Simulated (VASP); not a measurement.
Si20H8Cl3, 31 atoms in the cell. The cell holds a slab with vacuum, 31 atoms: a = 7.679 Å, b = 7.679 Å, c = 19.220 Å, α = 90.00°, β = 90.00°, γ = 90.00°. 

- Program: VASP 6.6.1
- Task: single point
- Functional: LDA
- Potentials or basis: VASP PAW LDA potentials, release 64 (H, Si, Cl)
- Cutoff: 400 eV
- k mesh: 1 × 1 × 1
- Occupations: fermi-dirac, width 0.05 eV
- Spin: no spin polarisation
- Dipole correction: no
- Further INCAR settings: LREAL = Auto; ALGO = Normal; EDIFF = 1e-06; NBANDS = 76; NELMDL = -8

Potentials or basis: VASP PAW LDA potentials, release 64 (H, Si, Cl).

The run is started by

```console
$ cat potpaw_LDA.64/H/POTCAR potpaw_LDA.64/Si/POTCAR potpaw_LDA.64/Cl/POTCAR > POTCAR
$ mpirun -np 1 vasp_gam > vasp.out
```

Hardware: 1 thread of Intel(R) Xeon(R) Processor (Emerald Rapids), with other jobs on the host.

Q: How long does it take, and how much memory?

A: It took 2.5 min on 1 thread of Intel(R) Xeon(R) Processor (Emerald Rapids), with other jobs on the host, peak memory 0.5 GiB. Counts: scf iterations 32, k points 1.
